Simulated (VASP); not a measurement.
# AgCl (Imm2) in VASP: notebook

The runs below take AgCl through single point, with PBE.

All numbers are computed with VASP 6.6.1; they aren't measurements. Logs are shortened: lines on timing, memory, paths and dates and some standing lists are left out, and cuts for length are marked.

### 1 The cell of the first run

Symmetry: Imm2, No. 44, orthorhombic system. Conventional cell: a = 3.922 Å, b = 5.546 Å, c = 3.922 Å, α = 90.00°, β = 90.00°, γ = 90.00°. Ag (site symmetry mm2) has 4 Cl at 2.37 to 2.85 Å within 3.1 Å. Within 3.1 Å of Cl (site symmetry mm2) lie 4 Ag at 2.37 to 2.85 Å.

### 2 Single point, PBE (atom 2 (Cl) moved by (-0.450, -0.450) A along x and y)

Input file INCAR:

```
PREC = Accurate
ENCUT = 500
EDIFF = 1E-6
ISMEAR = 0
SIGMA = 0.05
LREAL = False
LASPH = True
NELM = 120
ALGO = Normal
ISIF = 2
LWAVE = False
LCHARG = False
GGA = PE
NBANDS = 16
GGA_COMPAT = False
```

Input file KPOINTS:

```
Automatic mesh
0
Gamma
  8 8 8
```

Input file POSCAR:

```
AgCl
1.0
    0.0000000000      2.7731500000      2.7731500000
    2.7731500000      0.0000000000      2.7731500000
    2.7731500000      2.7731500000      0.0000000000
Ag Cl
1 1
Direct
    0.5000000000      0.5000000000      0.5000000000
    0.0000000000      0.0000000000     -0.1622703424
```

Potentials or basis: VASP PAW PBE potentials, release 64 (Ag, Cl).

Run with:

```
$ cat potpaw_PBE.64/Ag/POTCAR potpaw_PBE.64/Cl/POTCAR > POTCAR
$ mpirun -np 1 vasp_std > vasp.out
```

OUTCAR:

```text
PREC = Accurate
   ENCUT = 500
   EDIFF = 1E-6
   ISMEAR = 0
   LREAL = False
   LASPH = True
   NELM = 120
   ISIF = 2
   GGA = PE

 ion  position               nearest neighbor table
   1  0.500  0.500  0.500-   2 2.37   2 2.37   2 2.85   2 2.85
   2  0.000  0.000  0.838-   1 2.37   1 2.37   1 2.85   1 2.85

  LATTYP: Found a face centered cubic cell.
 ALAT       =     5.5463000000

  Lattice vectors:

 A1 = (   0.0000000000,   2.7731500000,   2.7731500000)
 A2 = (   2.7731500000,   0.0000000000,   2.7731500000)
 A3 = (   2.7731500000,   2.7731500000,   0.0000000000)

Analysis of symmetry for initial positions (statically):
=====================================================================
 Subroutine PRICEL returns:
 Original cell was already a primitive cell.

 Routine SETGRP: Setting up the symmetry group for a
 face centered cubic supercell.

 Subroutine GETGRP returns: Found  4 space group operations
 (whereof  4 operations were pure point group operations)
 out of a pool of 48 trial point group operations.

The static configuration has the point symmetry C_2v.

Analysis of symmetry for dynamics (positions and initial velocities):
=====================================================================
 Subroutine PRICEL returns:
 Original cell was already a primitive cell.

 Routine SETGRP: Setting up the symmetry group for a
 face centered cubic supercell.

 Subroutine GETGRP returns: Found  4 space group operations
 (whereof  4 operations were pure point group operations)
 out of a pool of 48 trial point group operations.

The dynamic configuration has the point symmetry C_2v.

 Subroutine INISYM returns: Found  4 space group operations
 (whereof  4 operations are pure point group operations),
 and found     1 'primitive' translations

----------------------------------------------------------------------------------------

                                     Primitive cell

  volume of cell :      42.6530

  direct lattice vectors                    reciprocal lattice vectors
     0.000000000  2.773150000  2.773150000    -0.180300380  0.180300380  0.180300380
     2.773150000  0.000000000  2.773150000     0.180300380 -0.180300380  0.180300380
     2.773150000  2.773150000  0.000000000     0.180300380  0.180300380 -0.180300380

  length of vectors
     3.921826340  3.921826340  3.921826340     0.312289420  0.312289420  0.312289420

  position of ions in fractional coordinates (direct lattice)
     0.500000000  0.500000000  0.500000000
     0.000000000  0.000000000  0.837729658

  ion indices of the primitive-cell ions
   primitive index   ion index
                 1           1
                 2           2

----------------------------------------------------------------------------------------

 KPOINTS: Automatic mesh

Automatic generation of k-mesh.
 Grid dimensions read from file:
 generate k-points for:    8    8    8

 Generating k-lattice:

  Cartesian coordinates                     Fractional coordinates (reciprocal lattice)
    -0.022537548  0.022537548  0.022537548     0.125000000  0.000000000  0.000000000
     0.022537548 -0.022537548  0.022537548     0.000000000  0.125000000  0.000000000
     0.022537548  0.022537548 -0.022537548     0.000000000  0.000000000  0.125000000

  Length of vectors
     0.039036177  0.039036177  0.039036177

  Shift w.r.t. Gamma in fractional coordinates (k-lattice)
     0.000000000  0.000000000  0.000000000

 Subroutine IBZKPT returns following result:
 ===========================================

 Found     95 irreducible k-points:

 Following reciprocal coordinates:
            Coordinates               Weight
  0.000000  0.000000  0.000000      1.000000
  0.125000  0.000000  0.000000      4.000000
  0.000000  0.000000  0.125000      4.000000
  0.250000  0.000000  0.000000      4.000000
  0.000000  0.000000  0.250000      4.000000
  0.375000  0.000000  0.000000      4.000000
[... 16 lines left out ...]
  0.125000  0.125000 -0.375000      4.000000
 -0.375000  0.125000  0.000000      4.000000
 [... further k-points ...]
   k-points           NKPTS =     95   k-points in BZ     NKDIM =     95   number of bands    NBANDS=     16
   number of dos      NEDOS =    301   number of ions     NIONS =      2
   total plane-waves  NPLWV =  27000
   dimension x,y,z NGX =    30 NGY =   30 NGZ =   30
   dimension x,y,z NGXF=    60 NGYF=   60 NGZF=   60
   ions per type =               1   1
   NGX,Y,Z   is equivalent  to a cutoff of  12.72, 12.72, 12.72 a.u.
   NGXF,Y,Z  is equivalent  to a cutoff of  25.43, 25.43, 25.43 a.u.
 SYSTEM =  unknown system
   PREC   = accura    normal or accurate (medium, high low for compatibility)
   ISTART =      0    job   : 0-new  1-cont  2-samecut
   ICHARG =      2    charge: 1-file 2-atom 10-const
   ISPIN  =      1    spin polarized calculation?
   LNONCOLLINEAR =      F non collinear calculations
   LSORBIT =      F    spin-orbit coupling
   LASPH  =      T    aspherical Exc in radial PAW
   ENCUT  =  500.0 eV  36.75 Ry    6.06 a.u.   7.15  7.15  7.15*2*pi/ulx,y,z
   NELM   =    120;   NELMIN=  2; NELMDL= -5     # of ELM steps
   EDIFF  = 0.1E-05   stopping-criterion for ELM
   LREAL  =      F    real-space projection
   EDIFFG = 0.1E-04   stopping-criterion for IOM
   NSW    =      0    number of steps for IOM
   IBRION =     -1    ionic relax: 0-MD 1-quasi-New 2-CG
   NFREE  =      0    steps in history (QN), initial steepest desc. (CG)
   ISIF   =      2    stress and relaxation
   ISYM   =      2    0-nonsym 1-usesym 2-fastsym
   POTIM  = 0.5000    time-step for ionic-motion
   TEBEG  =    0.0;   TEEND  =   0.0 temperature during run
   PSTRESS=    0.0 pullay stress
   NELECT =      18.0000    total number of electrons
   NUPDOWN=      -1.0000    fix difference up-down
   EMIN   =  10.00;   EMAX   =-10.00  energy-range for DOS
   EFERMI =   0.00;   METHOD = LEGACY
   ISMEAR =     0;   SIGMA  =   0.05  broadening in eV -4-tet -1-fermi 0-gaus
   EFERMI_NEDOS =   21; number of points for ismear=-14 and -15
   IALGO  =     38    algorithm
   IMIX   =      4    mixing-type and parameters
     AMIX     =   0.40;   BMIX     =  1.00
     AMIX_MAG =   1.60;   BMIX_MAG =  1.00
  volume/ion in A,a.u.               =      21.33       143.92
  Fermi-wavevector in a.u.,A,eV,Ry     =   1.227955  2.320498 20.515850  1.507872
  Thomas-Fermi vector in A             =   2.362898
   LORBIT       =      0    0 simple, 1 ext, 2 COOP (PROOUT), +10 PAW based schemes
   GGA     = PE    functional components
   LHFCALC =     F    Hartree Fock is set to
   AEXX    =    0.0000 exact exchange contribution
   IVDW    =     0    specifies the selected vdW correction
   LEPSILON=     F    determine dielectric tensor
   LRPA    =     F    only Hartree local field effects (RPA)
 non-spin polarized calculation
 Gauss-broadening in eV      SIGMA  =   0.05
  energy-cutoff  :      500.00
  volume of cell :       42.65
 maximum number of plane-waves:      1106
 NGX is ok and might be reduce to    30

 number of electron      18.0000005 magnetization

 Free energy of the ion-electron system (eV)
  ---------------------------------------------------
  ext. energy  EPLUGINS =         0.00000000
  ---------------------------------------------------
  free energy    TOTEN  =        -5.09825758 eV

  energy without entropy =       -5.09825758  energy(sigma->0) =       -5.09825758

 E-fermi :   4.3301     XC(G=0):  -9.8952

 val. band max:        4.1257222731   @ k =   0.0000   0.0000   0.5000
 cond. band min:       5.0146427288   @ k =   0.0000   0.0000   0.0000
 fundamental gap:      0.8889204558
 Fermi energy:         4.3300552944

 k-point     1 :       0.0000    0.0000    0.0000
  band No.  band energies     occupation
      1     -11.5677      2.00000
      2      -0.7041      2.00000
      3      -0.2637      2.00000
      4       0.3285      2.00000
      5       1.1756      2.00000
      6       1.3200      2.00000
[... 8 lines left out ...]
     15      16.4691      0.00000
     16      16.8899      0.00000

 k-point     2 :       0.1250    0.0000    0.0000
  band No.  band energies     occupation
      1     -11.5115      2.00000
      2      -0.8386      2.00000
      3      -0.2325      2.00000
      4       0.2523      2.00000
      5       1.1934      2.00000
      6       1.2857      2.00000
[... 8 lines left out ...]
     15      16.1872      0.00000
     16      17.3205      0.00000

 k-point     3 :       0.0000    0.0000    0.1250
  band No.  band energies     occupation
      1     -11.5149      2.00000
      2      -0.7793      2.00000
      3      -0.4480      2.00000
      4       0.2513      2.00000
      5       1.2152      2.00000
      6       1.3405      2.00000
[... 8 lines left out ...]
     15      16.0455      0.00000
     16      16.9185      0.00000

 k-point     4 :       0.2500    0.0000    0.0000
  band No.  band energies     occupation
      1     -11.3713      2.00000
      2      -1.1737      2.00000
      3      -0.2714      2.00000
      4       0.1633      2.00000
      5       1.1349      2.00000
      6       1.3416      2.00000
[... 8 lines left out ...]
     15      16.1550      0.00000
     16      16.9380      0.00000
[... 324 lines left out ...]
 k-point    22 :       0.1250    0.0000    0.5000
  band No.  band energies     occupation
      1     -11.1759      2.00000
      2      -1.3800      2.00000
      3      -1.1164      2.00000
      4      -0.2800      2.00000
      5       1.4348      2.00000
      6       1.6082      2.00000
[... 8 lines left out ...]
     15      17.9449      0.00000
     16      18.4373      0.00000

 k-point    23 :       0.1250    0.1250   -0.3750
  band No.  band energies     occupation
      1     -11.1788      2.00000
      2      -1.3681      2.00000
      3      -1.1232      2.00000
      4      -0.3900      2.00000
      5       1.5231      2.00000
      6       1.5928      2.00000
[... 8 lines left out ...]
     15      17.7069      0.00000
     16      18.3334      0.00000

 k-point    24 :      -0.3750    0.1250    0.0000
  band No.  band energies     occupation
      1     -11.1716      2.00000
      2      -1.5203      2.00000
      3      -0.4347      2.00000
      4       0.0207      2.00000
      5       1.2836      2.00000
      6       1.5005      2.00000
[... 8 lines left out ...]
     15      17.5342      0.00000
     16      18.0271      0.00000

 [... further k-points ...]

------------------------ aborting loop because EDIFF is reached ----------------------------------------

  FORCE on cell =-STRESS in cart. coord.  units (eV):
  Direction    XX          YY          ZZ          XY          YZ          ZX
  --------------------------------------------------------------------------------------
  -------------------------------------------------------------------------------------
  Total        3.0642989      3.0642989      0.5417780     -1.3426627      0.0000000      0.0000000
  in kB      115.1043230    115.1043230     20.3508162    -50.4344649      0.0000000      0.0000000
  external PRESSURE =      83.5198207 kB  Pullay stress =       0.0000000 kB

 VOLUME and BASIS-vectors are now :
 -----------------------------------------------------------------------------
  energy-cutoff  :      500.00
  volume of cell :       42.65
      direct lattice vectors                 reciprocal lattice vectors
     0.000000000  2.773150000  2.773150000    -0.180300380  0.180300380  0.180300380
     2.773150000  0.000000000  2.773150000     0.180300380 -0.180300380  0.180300380
     2.773150000  2.773150000  0.000000000     0.180300380  0.180300380 -0.180300380

 POSITION                                       TOTAL-FORCE (eV/Angst)
 -----------------------------------------------------------------------------------
      2.77315      2.77315      2.77315        -0.771470     -0.771470     -0.000000
      2.32315      2.32315      0.00000         0.771470      0.771470      0.000000
 -----------------------------------------------------------------------------------
    total drift:                               -0.000355     -0.000355      0.000001

  FREE ENERGIE OF THE ION-ELECTRON SYSTEM (eV)
  ---------------------------------------------------
  free  energy   TOTEN  =        -5.0982575793 eV

  energy  without entropy=       -5.0982575793  energy(sigma->0) =       -5.09825758
```

It took 43 s on 1 thread of Intel Xeon Platinum 8488C (Sapphire Rapids), shared host; peak memory 0.21 GiB.

What came out:

- Free energy: -5.0983 eV
- Pressure: 8.4 GPa
- Largest force: 1.091 eV/Å
- Band gap on the k mesh: 0.89 eV (least direct gap 1.63 eV)

Forces on the atoms (eV/Å):
```
Ag  -0.771 -0.771  0.000
Cl   0.771  0.771  0.000
```

Stress tensor (GPa, compression positive):
```
11.51 -5.04  0.00
-5.04 11.51  0.00
 0.00  0.00  2.04
```

Levels at points of the mesh, in eV from the valence-band top:
```csv
k point,band 6,band 7,band 8,band 9,band 10,band 11,band 12,band 13
"(0.00, 0.00, 0.00)",-2.81,-1.47,-0.97,-0.74,0.89,8.99,9.51,10.69
"(0.50, 0.00, 0.00)",-2.58,-2.21,-1.40,-0.62,4.48,6.10,8.06,8.84
"(0.00, 0.00, 0.50)",-2.52,-2.08,-0.60,0.00,4.15,6.12,7.76,7.88
"(0.50, 0.50, 0.00)",-2.40,-2.30,-1.64,-1.33,2.49,6.62,8.34,11.69
"(0.00, 0.50, 0.50)",-2.47,-2.44,-2.06,-1.90,2.41,6.96,8.78,11.91
```

Caveat: the cell differs from its parent crystal (atom 2 (Cl) moved by (-0.450, -0.450) A along x and y); the stress differs along the axes, from 2 to 12 GPa; forces of over 1 eV/Å act on the atoms, so gaps and moduli don't describe the material at rest.

### 3 Single point, PBE (atom 2 (Cl) moved by (-0.225, -0.225) A along x and y)

Input file INCAR:

```
PREC = Accurate ; ENCUT = 500
EDIFF = 1E-6 ; ISMEAR = 0
SIGMA = 0.05 ; LREAL = F
LASPH = T ; NELM = 120
ALGO = Normal ; ISIF = 2
LWAVE = F ; LCHARG = F
GGA = PE ; NBANDS = 16
GGA_COMPAT = F
```

Input file KPOINTS:

```
regular mesh
0
Gamma
  8 8 8
```

Changes to POSCAR since step 2:

```diff
@@ -9,2 +9,2 @@
     0.5000000000      0.5000000000      0.5000000000
-    0.0000000000      0.0000000000     -0.1622703424
+    0.0000000000      0.0000000000     -0.0811351712
```

Potentials or basis: VASP PAW PBE potentials, release 64 (Ag, Cl).

Run with:

```
$ cat potpaw_PBE.64/Ag/POTCAR potpaw_PBE.64/Cl/POTCAR > POTCAR
$ mpirun -np 1 vasp_std > vasp.out
```

It took 42 s on 1 thread of Intel Xeon Platinum 8488C (Sapphire Rapids), shared host; peak memory 0.21 GiB.

It converged, with:

- Free energy: -5.3324 eV
- Pressure: 3.1 GPa
- Largest force: 0.421 eV/Å
- Band gap on the k mesh: 0.86 eV (least direct gap 2.30 eV)

Forces on the atoms (eV/Å):
```
Ag  -0.298 -0.298  0.000
Cl   0.298  0.298  0.000
```

Stress tensor (GPa, compression positive):
```
 3.93 -0.92  0.00
-0.92  3.93  0.00
 0.00  0.00  1.55
```

Levels at points of the mesh, in eV from the valence-band top:
| k point | band 5 | band 6 | band 7 | band 8 | band 9 | band 10 | band 11 | band 12 | band 13 | band 14 |
| --- | --- | --- | --- | --- | --- | --- | --- | --- | --- | --- |
| (0.00, 0.00, 0.00) | -2.58 | -2.53 | -1.80 | -1.56 | -1.44 | 0.86 | 10.10 | 10.38 | 10.79 | 12.49 |
| (0.50, 0.00, 0.00) | -2.25 | -2.22 | -1.92 | -0.39 | -0.21 | 4.34 | 6.38 | 7.76 | 7.99 | 13.19 |
| (0.00, 0.00, 0.50) | -2.22 | -2.21 | -1.85 | -0.20 | 0.00 | 4.21 | 6.38 | 7.68 | 7.71 | 13.31 |
| (0.50, 0.50, 0.00) | -2.22 | -2.08 | -2.08 | -1.99 | -1.80 | 2.38 | 7.55 | 8.55 | 11.53 | 12.03 |
| (0.00, 0.50, 0.50) | -2.44 | -2.11 | -2.08 | -2.05 | -1.99 | 2.38 | 7.71 | 8.68 | 11.63 | 11.64 |

Caveat: the cell differs from its parent crystal (atom 2 (Cl) moved by (-0.225, -0.225) A along x and y); the cell stands under pressure.
